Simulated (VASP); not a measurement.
## I: single point with PBE

I:

```
CELL_PARAMETERS angstrom
3.63503 -2.39502 0.00000
3.63503 2.39502 0.00000
0.00000 0.00000 9.79344
ATOMIC_POSITIONS crystal
I 0.64930 0.35070 0.38440
I 0.14930 0.85070 0.11560
I 0.35070 0.64930 0.61560
I 0.85070 0.14930 0.88440
```

| Quantity | Value |
| --- | --- |
| Program | VASP 6.6.1 |
| Task | single point |
| Functional | PBE |
| Potentials or basis | VASP PAW PBE potentials, release 64 (I) |
| Cutoff | 520 eV |
| k mesh | 7 × 7 × 3 |
| Occupations | gaussian, width 0.014 eV |
| Spin | no spin polarisation |

- Pressure: 1.7 GPa
- Largest force: 0.844 eV/Å
- Band gap on the k mesh: 1.33 eV (least direct gap 1.41 eV)

Forces on the atoms (eV/Å):
```
I    0.000 -0.394 -0.747
I    0.000 -0.394  0.747
I    0.000  0.394  0.747
I    0.000  0.394 -0.747
```

Stress tensor (GPa, compression positive):
```
1.24 0.00 0.00
0.00 1.31 0.00
0.00 0.00 2.68
```

Levels at points of the mesh, in eV from the valence-band top:
| k point | band 11 | band 12 | band 13 | band 14 | band 15 | band 16 | band 17 | band 18 |
| --- | --- | --- | --- | --- | --- | --- | --- | --- |
| (0.00, 0.00, 0.00) | -1.11 | -0.53 | -0.07 | 0.00 | 1.41 | 2.25 | 5.29 | 5.31 |

Wall time 36 s on 1 thread of Intel(R) Xeon(R) 6975P-C (Granite Rapids), on a shared host, peak memory 0.3 GiB.

Caveat: this functional lacks dispersion, which holds the molecules together, so the pressure and a relaxed volume are unreliable; spin-orbit coupling is left out, which moves the levels of the heavy elements. A k mesh can miss the band edges.
